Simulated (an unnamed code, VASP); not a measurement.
## One calculation of Se, two programs

```
Se
1.0
     5.62475    3.24745    1.48853
    -5.62475    3.24745    1.48853
     0.00000   -6.49490    1.48853
Se
6
Direct
  0.83930 0.71504 0.08414
  0.71504 0.08414 0.83930
  0.08414 0.83930 0.71504
  0.16070 0.28496 0.91586
  0.28496 0.91586 0.16070
  0.91586 0.16070 0.28496
```

Alike in both runs: task single point; functional PBE; k mesh 6 × 6 × 6; occupations fermi-dirac, width 0.02 eV; no spin polarisation.

|  | VASP | unnamed code |
| --- | --- | --- |
| version | VASP 6.6.1 | unnamed code |
| potentials or method | VASP PAW PBE potentials, release 64 (Se) | plane waves, PAW |
| plane-wave cutoff (eV) | 520 | 420 |
| valence electrons in the cell | 36 | 96 |

```tsv
	VASP	unnamed code	unnamed code less VASP
gap on the k mesh at the Fermi level (eV)	1.23	1.24	+0.004
pressure (GPa)	2.4	2.3	-0.13
traceless stress, the component that is largest in VASP (GPa)	-0.16	-0.11	+0.047
rms of the force components (eV/Å)	0.210	0.191	-0.0190
```

Atom by atom the forces differ by 0.019 eV/Å (rms over components). With one functional, cell and mesh, what is left measures potentials, basis and numerics. VASP's potentials hold 36 valence electrons a cell and the unnamed code's 96, so a difference there can come from the potentials and not from the codes.

Run times:

- unnamed code: 7.5 s of wall time on 4 threads of an Intel Xeon Platinum 8259CL (Skylake/Cascade Lake), started by `dft run input.yaml --threads 4 --pin off --max-ram 4608MiB --backend cpu --events-out ev --progress --plain --runs-dir out`.

Each time is that of a single run on a host shared with other jobs, which can slow it. A run may also have computed things that aren't shown. The unnamed code was a development build.
